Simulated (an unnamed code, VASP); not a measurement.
WS2 in VASP and in the unnamed code

INCAR

```
SYSTEM = WS2
ALGO = Normal
DIPOL = 0.5 0.5 0.360
EDIFF = 1E-6
ENCUT = 400
GGA = PS
GGA_COMPAT = .False.
IDIPOL = 3
ISIF = 2
ISMEAR = 0
IVDW = 13
LASPH = .True.
LCHARG = .True.
LDIPOL = .True.
LELF = .True.
LREAL = .False.
LVACPOTAV = .True.
LVHAR = .True.
LWAVE = .False.
NBANDS = 20
NELM = 120
NELMDL = -8
PREC = Accurate
SIGMA = 0.04
```

Contents of KPOINTS:

```
k-points
0
Gamma
  12 12 1
  0 0 0
```

File POSCAR:

```
WS2
1.0
    3.2016172111      0.0000000000      0.0000000000
   -1.6008086055      2.7726818380      0.0000000000
    0.0000000000      0.0000000000     25.9400000000
S W
2 1
Direct
    0.6666666667      0.3333333333      0.3001043011
    0.6666666667      0.3333333333      0.4191228126
    0.3333333333      0.6666666667      0.3596693351
```

Input for the unnamed code:

```yaml
crystal:
  lattice:
    - [3.2016172111, 0.0, 0.0]
    - [-1.6008086055, 2.772681838, 0.0]
    - [0.0, 0.0, 25.94]
  atoms:
    - { symbol: S, position: [0.6666666667, 0.3333333333, 0.3001043011] }
    - { symbol: W, position: [0.3333333333, 0.6666666667, 0.3596693351] }
    - { symbol: S, position: [0.6666666667, 0.3333333333, 0.4191228126] }
basis:
  ecutwfc: 420
kpoints:
  mp_grid: { grid: [12, 12, 1] }
hamiltonian:
  xc: pbesol
  dispersion: d4
  pseudopotentials: { kind: paw, paw: { folder: soft_1 } }
scf:
  occupations: { method: gaussian, width: 0.04 }
  n_extra_bands: 7
  max_iter: 160
output:
  forces: true
  eigenvalues: true
  write_density: true
  write_potential: true
  elf: true
  volumetric_format: npy
efield:
  axis: 3
  dipole_correction: true
```

Alike in both runs: task single point; functional PBEsol; dispersion D4; k mesh 12 × 12 × 1; occupations gaussian, width 0.04 eV; no spin polarisation.

```csv
,VASP,unnamed code
version,VASP 6.6.1,unnamed code
potentials or method,"VASP PAW PBE potentials, release 64 (S, W_sv), cutoff 400 eV","scalar-relativistic, plane waves, PAW"
valence electrons in the cell,26,26
```

The unnamed code gave:

```
gap on the k mesh at the Fermi level (eV) : 1.55
least direct gap on the mesh (eV)         : 1.69
rms of the force components (eV/Å)        : 0.023
```

Q: Which values does VASP return?

A: gap on the k mesh at the Fermi level (eV): 1.57; least direct gap on the mesh (eV): 1.69; rms of the force components (eV/Å): 0.028.

VASP's potentials were made for PBE, not for PBEsol, and the unnamed code warns of the same on its side.

Spin-orbit coupling is off throughout.

Cost of the runs:

|  | VASP | unnamed code |
| --- | --- | --- |
| wall time | not given | 5.9 s |
| run on | 1 core | 2 threads |
| processor | Intel Xeon 6975P-C (Granite Rapids) | Intel Xeon Platinum 8259CL (Skylake/Cascade Lake) |
| launch command | `mpirun -np 1 vasp_std > vasp.out` | `dft run input.yaml --threads 2 --pin off --max-ram 5120MiB --backend cpu --events-out ev --progress --plain --runs-dir out` |

Each time is that of a single run on a host shared with other jobs, which can slow it. A time includes anything else that the run computed. The unnamed code was a development build. These times show the scale of the cost.
